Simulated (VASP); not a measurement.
# TlS (Pm-3m) in VASP: a series of runs

Runs on TlS. Level: LDA. Tasks: single point.

All numbers are computed with VASP 6.6.1; they aren't measurements. Logs are shortened: lines on timing, memory, paths and dates and some standing lists are left out, and cuts for length are marked.

### 1 The cell of the first run

Symmetry: Pm-3m, No. 221, cubic system. Conventional cell: a = 3.403 Å, b = 3.403 Å, c = 3.403 Å, α = 90.00°, β = 90.00°, γ = 90.00°. Within 3.9 Å of Tl (site symmetry m-3m) lie 8 S at 2.95 Å and 6 Tl at 3.40 Å. S (site symmetry m-3m) has 8 Tl at 2.95 Å and 6 S at 3.40 Å within 3.9 Å.

### 2 Single point, LDA

INCAR

```
SYSTEM = TlS
PREC = Accurate
ENCUT = 520
EDIFF = 1E-7
ISMEAR = 1
SIGMA = 0.1
LREAL = .False.
LASPH = .True.
NELM = 60
ALGO = Normal
ISIF = 2
LWAVE = .False.
LCHARG = .False.
NBANDS = 16
```

KPOINTS

```
Automatic mesh
0
Gamma
  8 8 8
  0 0 0
```

POSCAR

```
TlS
1.0
    3.4034756806      0.0000000000      0.0000000000
    0.0000000000      3.4034756806      0.0000000000
    0.0000000000      0.0000000000      3.4034756806
Tl S
1 1
Direct
    0.5000000000      0.5000000000      0.5000000000
    0.0000000000      0.0000000000      0.0000000000
```

Potentials or basis: VASP PAW LDA potentials, release 64 (Tl_d, S).

Command:

```sh
cat potpaw_LDA.64/Tl_d/POTCAR potpaw_LDA.64/S/POTCAR > POTCAR
mpirun -np 1 vasp_std > vasp.out
```

OUTCAR:

```text
SYSTEM = TlS
   PREC = Accurate
   ENCUT = 520
   EDIFF = 1E-7
   ISMEAR = 1
   LREAL = .False.
   LASPH = .True.
   NELM = 60
   ISIF = 2

 ion  position               nearest neighbor table
   1  0.500  0.500  0.500-   2 2.95   2 2.95   2 2.95   2 2.95   2 2.95   2 2.95   2 2.95   2 2.95

   2  0.000  0.000  0.000-   1 2.95   1 2.95   1 2.95   1 2.95   1 2.95   1 2.95   1 2.95   1 2.95

  LATTYP: Found a simple cubic cell.
 ALAT       =     3.4034756806

  Lattice vectors:

 A1 = (   3.4034756806,   0.0000000000,   0.0000000000)
 A2 = (   0.0000000000,   3.4034756806,   0.0000000000)
 A3 = (   0.0000000000,   0.0000000000,   3.4034756806)

Analysis of symmetry for initial positions (statically):
=====================================================================
 Subroutine PRICEL returns:
 Original cell was already a primitive cell.

 Routine SETGRP: Setting up the symmetry group for a
 simple cubic supercell.

 Subroutine GETGRP returns: Found 48 space group operations
 (whereof 48 operations were pure point group operations)
 out of a pool of 48 trial point group operations.

The static configuration has the point symmetry O_h .

Analysis of symmetry for dynamics (positions and initial velocities):
=====================================================================
 Subroutine PRICEL returns:
 Original cell was already a primitive cell.

 Routine SETGRP: Setting up the symmetry group for a
 simple cubic supercell.

 Subroutine GETGRP returns: Found 48 space group operations
 (whereof 48 operations were pure point group operations)
 out of a pool of 48 trial point group operations.

The dynamic configuration has the point symmetry O_h .

 Subroutine INISYM returns: Found 48 space group operations
 (whereof 48 operations are pure point group operations),
 and found     1 'primitive' translations

----------------------------------------------------------------------------------------

                                     Primitive cell

  volume of cell :      39.4247

  direct lattice vectors                    reciprocal lattice vectors
     3.403475681  0.000000000  0.000000000     0.293817290  0.000000000  0.000000000
     0.000000000  3.403475681  0.000000000     0.000000000  0.293817290  0.000000000
     0.000000000  0.000000000  3.403475681     0.000000000  0.000000000  0.293817290

  length of vectors
     3.403475681  3.403475681  3.403475681     0.293817290  0.293817290  0.293817290

  position of ions in fractional coordinates (direct lattice)
     0.500000000  0.500000000  0.500000000
     0.000000000  0.000000000  0.000000000

  ion indices of the primitive-cell ions
   primitive index   ion index
                 1           1
                 2           2

----------------------------------------------------------------------------------------

 KPOINTS: Automatic mesh

Automatic generation of k-mesh.
 Grid dimensions read from file:
 generate k-points for:    8    8    8

 Generating k-lattice:

  Cartesian coordinates                     Fractional coordinates (reciprocal lattice)
     0.036727161  0.000000000  0.000000000     0.125000000  0.000000000  0.000000000
     0.000000000  0.036727161  0.000000000     0.000000000  0.125000000  0.000000000
     0.000000000  0.000000000  0.036727161     0.000000000  0.000000000  0.125000000

  Length of vectors
     0.036727161  0.036727161  0.036727161

  Shift w.r.t. Gamma in fractional coordinates (k-lattice)
     0.000000000  0.000000000  0.000000000

 Subroutine IBZKPT returns following result:
 ===========================================

 Found     35 irreducible k-points:

 Following reciprocal coordinates:
            Coordinates               Weight
  0.000000  0.000000  0.000000      1.000000
  0.125000  0.000000  0.000000      6.000000
  0.250000  0.000000  0.000000      6.000000
  0.375000  0.000000  0.000000      6.000000
  0.500000  0.000000  0.000000      3.000000
  0.125000  0.125000  0.000000     12.000000
[... 16 lines left out ...]
  0.375000  0.375000  0.125000     24.000000
  0.500000  0.375000  0.125000     24.000000
 [... further k-points ...]
   k-points           NKPTS =     35   k-points in BZ     NKDIM =     35   number of bands    NBANDS=     16
   number of dos      NEDOS =    301   number of ions     NIONS =      2
   total plane-waves  NPLWV =  21952
   dimension x,y,z NGX =    28 NGY =   28 NGZ =   28
   dimension x,y,z NGXF=    56 NGYF=   56 NGZF=   56
   ions per type =               1   1
   NGX,Y,Z   is equivalent  to a cutoff of  13.68, 13.68, 13.68 a.u.
   NGXF,Y,Z  is equivalent  to a cutoff of  27.35, 27.35, 27.35 a.u.
 SYSTEM =  TlS
   PREC   = accura    normal or accurate (medium, high low for compatibility)
   ISTART =      0    job   : 0-new  1-cont  2-samecut
   ICHARG =      2    charge: 1-file 2-atom 10-const
   ISPIN  =      1    spin polarized calculation?
   LNONCOLLINEAR =      F non collinear calculations
   LSORBIT =      F    spin-orbit coupling
   LASPH  =      T    aspherical Exc in radial PAW
   ENCUT  =  520.0 eV  38.22 Ry    6.18 a.u.   6.33  6.33  6.33*2*pi/ulx,y,z
   NELM   =     60;   NELMIN=  2; NELMDL= -5     # of ELM steps
   EDIFF  = 0.1E-06   stopping-criterion for ELM
   LREAL  =      F    real-space projection
   EDIFFG = 0.1E-05   stopping-criterion for IOM
   NSW    =      0    number of steps for IOM
   IBRION =     -1    ionic relax: 0-MD 1-quasi-New 2-CG
   NFREE  =      0    steps in history (QN), initial steepest desc. (CG)
   ISIF   =      2    stress and relaxation
   ISYM   =      2    0-nonsym 1-usesym 2-fastsym
   POTIM  = 0.5000    time-step for ionic-motion
   TEBEG  =    0.0;   TEEND  =   0.0 temperature during run
   PSTRESS=    0.0 pullay stress
   NELECT =      19.0000    total number of electrons
   NUPDOWN=      -1.0000    fix difference up-down
   EMIN   =  10.00;   EMAX   =-10.00  energy-range for DOS
   EFERMI =   0.00;   METHOD = LEGACY
   ISMEAR =     1;   SIGMA  =   0.10  broadening in eV -4-tet -1-fermi 0-gaus
   EFERMI_NEDOS =   21; number of points for ismear=-14 and -15
   IALGO  =     38    algorithm
   IMIX   =      4    mixing-type and parameters
     AMIX     =   0.40;   BMIX     =  1.00
     AMIX_MAG =   1.60;   BMIX_MAG =  1.00
  volume/ion in A,a.u.               =      19.71       133.03
  Fermi-wavevector in a.u.,A,eV,Ry     =   1.283522  2.425505 22.414635  1.647429
  Thomas-Fermi vector in A             =   2.415770
   LORBIT       =      0    0 simple, 1 ext, 2 COOP (PROOUT), +10 PAW based schemes
   GGA     = CA    functional components
   LHFCALC =     F    Hartree Fock is set to
   AEXX    =    0.0000 exact exchange contribution
   IVDW    =     0    specifies the selected vdW correction
   LEPSILON=     F    determine dielectric tensor
   LRPA    =     F    only Hartree local field effects (RPA)
 non-spin polarized calculation
 Methfessel and Paxton  Order N= 1 SIGMA  =   0.10
  energy-cutoff  :      520.00
  volume of cell :       39.42
 maximum number of plane-waves:      1080
 NGX is ok and might be reduce to    28

 number of electron      18.9999996 magnetization

 Free energy of the ion-electron system (eV)
  ---------------------------------------------------
  ext. energy  EPLUGINS =         0.00000000
  ---------------------------------------------------
  free energy    TOTEN  =        -7.59759248 eV

  energy without entropy =       -7.59758449  energy(sigma->0) =       -7.59758982

 E-fermi :   7.2819     XC(G=0): -11.3983

 val. band max:        7.2641006237   @ k =   0.1250   0.1250   0.0000
 cond. band min:       7.3488163937   @ k =   0.3750   0.2500   0.1250
 fundamental gap:      0.0847157701
 Fermi energy:         7.2819084456

 k-point     1 :       0.0000    0.0000    0.0000
  band No.  band energies     occupation
      1      -6.6039      2.00000
      2      -3.9366      2.00000
      3      -3.9366      2.00000
      4      -3.2837      2.00000
      5      -3.2837      2.00000
      6      -3.2837      2.00000
[... 8 lines left out ...]
     15      17.5941      0.00000
     16      21.6936      0.00000

 k-point     2 :       0.1250    0.0000    0.0000
  band No.  band energies     occupation
      1      -6.4484      2.00000
      2      -3.9277      2.00000
      3      -3.8750      2.00000
      4      -3.3247      2.00000
      5      -3.3247      2.00000
      6      -3.2798      2.00000
[... 8 lines left out ...]
     15      17.0477      0.00000
     16      21.5962      0.00000

 k-point     3 :       0.2500    0.0000    0.0000
  band No.  band energies     occupation
      1      -6.0157      2.00000
      2      -3.9061      2.00000
      3      -3.7378      2.00000
      4      -3.4206      2.00000
      5      -3.4206      2.00000
      6      -3.2701      2.00000
[... 8 lines left out ...]
     15      17.9957      0.00000
     16      20.9927      0.00000

 k-point     4 :       0.3750    0.0000    0.0000
  band No.  band energies     occupation
      1      -5.4434      2.00000
      2      -3.8844      2.00000
      3      -3.6531      2.00000
      4      -3.5129      2.00000
      5      -3.5129      2.00000
      6      -3.2605      2.00000
[... 8 lines left out ...]
     15      19.9465      0.00000
     16      20.7267      0.00000
[... 324 lines left out ...]
 k-point    22 :       0.5000    0.2500    0.1250
  band No.  band energies     occupation
      1      -5.2094      2.00000
      2      -3.6830      2.00000
      3      -3.6119      2.00000
      4      -3.4412      2.00000
      5      -3.3313      2.00000
      6      -2.8629      2.00000
[... 8 lines left out ...]
     15      18.9210      0.00000
     16      19.9081      0.00000

 k-point    23 :       0.3750    0.3750    0.1250
  band No.  band energies     occupation
      1      -5.2621      2.00000
      2      -3.6550      2.00000
      3      -3.5433      2.00000
      4      -3.5153      2.00000
      5      -3.2140      2.00000
      6      -2.6814      2.00000
[... 8 lines left out ...]
     15      19.4578      0.00000
     16      19.6051      0.00000

 k-point    24 :       0.5000    0.3750    0.1250
  band No.  band energies     occupation
      1      -5.2512      2.00000
      2      -3.6321      2.00000
      3      -3.5690      2.00000
      4      -3.5093      2.00000
      5      -3.1395      2.00000
      6      -2.4897      2.00000
[... 8 lines left out ...]
     15      19.5350      0.00000
     16      19.5634      0.00000

 [... further k-points ...]

------------------------ aborting loop because EDIFF is reached ----------------------------------------

  FORCE on cell =-STRESS in cart. coord.  units (eV):
  Direction    XX          YY          ZZ          XY          YZ          ZX
  --------------------------------------------------------------------------------------
  -------------------------------------------------------------------------------------
  Total        1.2286045      1.2286045      1.2286045     -0.0000000      0.0000000     -0.0000000
  in kB       49.9292134     49.9292134     49.9292134     -0.0000000      0.0000000     -0.0000000
  external PRESSURE =      49.9292134 kB  Pullay stress =       0.0000000 kB

 VOLUME and BASIS-vectors are now :
 -----------------------------------------------------------------------------
  energy-cutoff  :      520.00
  volume of cell :       39.42
      direct lattice vectors                 reciprocal lattice vectors
     3.403475681  0.000000000  0.000000000     0.293817290  0.000000000  0.000000000
     0.000000000  3.403475681  0.000000000     0.000000000  0.293817290  0.000000000
     0.000000000  0.000000000  3.403475681     0.000000000  0.000000000  0.293817290

 POSITION                                       TOTAL-FORCE (eV/Angst)
 -----------------------------------------------------------------------------------
      1.70174      1.70174      1.70174         0.000000      0.000000      0.000000
      0.00000      0.00000      0.00000         0.000000      0.000000      0.000000
 -----------------------------------------------------------------------------------
    total drift:                                0.000000      0.000000      0.000000

  FREE ENERGIE OF THE ION-ELECTRON SYSTEM (eV)
  ---------------------------------------------------
  free  energy   TOTEN  =        -7.5975924792 eV

  energy  without entropy=       -7.5975844925  energy(sigma->0) =       -7.59758982
```

Run time: 19 s. Hardware: 1 thread of Intel Xeon 8481C, shared host; peak memory 0.15 GiB.

Results:

| Quantity | Value |
| --- | --- |
| Free energy | -7.5976 eV |
| Pressure | 5.0 GPa |
| Band gap on the k mesh | zero (an odd number of electrons rules out a gap without spin polarisation) |

Levels at points of the mesh, in eV from the Fermi level:
| k point | band 6 | band 7 | band 8 | band 9 | band 10 | band 11 | band 12 | band 13 | band 14 | band 15 |
| --- | --- | --- | --- | --- | --- | --- | --- | --- | --- | --- |
| (0.00, 0.00, 0.00) | -10.57 | -3.82 | -1.50 | -1.50 | -1.50 | 6.52 | 6.52 | 10.31 | 10.31 | 10.31 |
| (0.50, 0.00, 0.00) | -10.54 | -7.73 | -0.05 | -0.05 | 2.16 | 2.23 | 6.11 | 6.11 | 6.78 | 12.30 |
| (0.50, 0.50, 0.00) | -9.48 | -4.88 | -4.88 | -4.33 | -0.09 | 6.53 | 6.53 | 8.55 | 10.04 | 11.17 |
| (0.50, 0.50, 0.50) | -10.33 | -2.14 | -2.14 | -2.14 | -1.82 | 0.62 | 0.62 | 0.62 | 17.08 | 17.08 |

Caveat: the cell stands under pressure; spin-orbit coupling is left out, which moves the levels of the heavy elements; an odd number of electrons without spin polarisation forces a metal; a magnetic or distorted state may lie lower.

### 3 Single point, LDA

This run uses another cell than the first one, of 21.04 Å³/atom.

INCAR

```
PREC = Accurate ; ENCUT = 520
EDIFF = 1E-6 ; ISMEAR = 1
SIGMA = 0.1 ; LREAL = False
LASPH = True ; NELM = 100
ALGO = Normal ; ISIF = 2
LWAVE = False ; LCHARG = False
GGA = CA ; NBANDS = 16
```

KPOINTS

```
regular mesh
0
Gamma
  8 8 8
```

POSCAR

```
TlS
1.0
    3.4782399984      0.0000000000      0.0000000000
    0.0000000000      3.4782399984      0.0000000000
    0.0000000000      0.0000000000      3.4782399984
Tl S
1 1
Direct
    0.5000000000      0.5000000000      0.5000000000
    0.0000000000      0.0000000000      0.0000000000
```

Potentials or basis: VASP PAW LDA potentials, release 64 (Tl_d, S).

Command:

```sh
cat potpaw_LDA.64/Tl_d/POTCAR potpaw_LDA.64/S/POTCAR > POTCAR
mpirun -np 1 vasp_std > vasp.out
```

OUTCAR:

```text
PREC = Accurate
   ENCUT = 520
   EDIFF = 1E-6
   ISMEAR = 1
   LREAL = False
   LASPH = True
   NELM = 100
   ISIF = 2
   GGA = CA

 ion  position               nearest neighbor table
   1  0.500  0.500  0.500-   2 3.01   2 3.01   2 3.01   2 3.01   2 3.01   2 3.01   2 3.01   2 3.01

   2  0.000  0.000  0.000-   1 3.01   1 3.01   1 3.01   1 3.01   1 3.01   1 3.01   1 3.01   1 3.01

  LATTYP: Found a simple cubic cell.
 ALAT       =     3.4782399984

  Lattice vectors:

 A1 = (   3.4782399984,   0.0000000000,   0.0000000000)
 A2 = (   0.0000000000,   3.4782399984,   0.0000000000)
 A3 = (   0.0000000000,   0.0000000000,   3.4782399984)

Analysis of symmetry for initial positions (statically):
=====================================================================
 Subroutine PRICEL returns:
 Original cell was already a primitive cell.

 Routine SETGRP: Setting up the symmetry group for a
 simple cubic supercell.

 Subroutine GETGRP returns: Found 48 space group operations
 (whereof 48 operations were pure point group operations)
 out of a pool of 48 trial point group operations.

The static configuration has the point symmetry O_h .
[... 161 lines left out ...]

 E-fermi :   6.3599     XC(G=0): -11.0747

 val. band max:        6.3303144076   @ k =   0.5000   0.5000   0.0000
 cond. band min:       6.4001035591   @ k =   0.3750   0.2500   0.1250
 fundamental gap:      0.0697891515
 Fermi energy:         6.3598788361

 k-point     1 :       0.0000    0.0000    0.0000
  band No.  band energies     occupation
      1      -6.9765      2.00000
      2      -4.6008      2.00000
      3      -4.6008      2.00000
      4      -4.0518      2.00000
      5      -4.0518      2.00000
      6      -4.0518      2.00000
[... 433 lines left out ...]
      3      -4.2838      2.00000
      4      -4.2354      2.00000
      5      -3.9285      2.00000
      6      -3.3761      2.00000
[... 8 lines left out ...]
     15      18.3473      0.00000
     16      18.4047      0.00000

 [... further k-points ...]

------------------------ aborting loop because EDIFF is reached ----------------------------------------

  FORCE on cell =-STRESS in cart. coord.  units (eV):
  Direction    XX          YY          ZZ          XY          YZ          ZX
  --------------------------------------------------------------------------------------
  -------------------------------------------------------------------------------------
  Total       -0.0143393     -0.0143393     -0.0143393      0.0000000     -0.0000000      0.0000000
  in kB       -0.5459607     -0.5459607     -0.5459607      0.0000000     -0.0000000      0.0000000
  external PRESSURE =      -0.5459607 kB  Pullay stress =       0.0000000 kB

 VOLUME and BASIS-vectors are now :
 -----------------------------------------------------------------------------
  energy-cutoff  :      520.00
  volume of cell :       42.08
      direct lattice vectors                 reciprocal lattice vectors
     3.478239998  0.000000000  0.000000000     0.287501725  0.000000000  0.000000000
     0.000000000  3.478239998  0.000000000     0.000000000  0.287501725  0.000000000
     0.000000000  0.000000000  3.478239998     0.000000000  0.000000000  0.287501725

 POSITION                                       TOTAL-FORCE (eV/Angst)
 -----------------------------------------------------------------------------------
      1.73912      1.73912      1.73912         0.000000      0.000000      0.000000
      0.00000      0.00000      0.00000         0.000000      0.000000      0.000000
 -----------------------------------------------------------------------------------
    total drift:                                0.000000      0.000000      0.000000

  FREE ENERGIE OF THE ION-ELECTRON SYSTEM (eV)
  ---------------------------------------------------
  free  energy   TOTEN  =        -7.6370909670 eV

  energy  without entropy=       -7.6338043211  energy(sigma->0) =       -7.63599542
```

Run time: 17 s. Hardware: 1 thread of Intel Xeon 8481C, shared host; peak memory 0.15 GiB.

What came out:

| Item | Value |
| --- | --- |
| Free energy | -7.6371 eV |
| Pressure | -0.1 GPa |
| Band gap on the k mesh | zero (an odd number of electrons rules out a gap without spin polarisation) |

Caveat: spin-orbit coupling is left out, which moves the levels of the heavy elements; an odd number of electrons without spin polarisation forces a metal; a magnetic or distorted state may lie lower.

The gap in the log of VASP goes by the Fermi energy; the results here count the filled bands.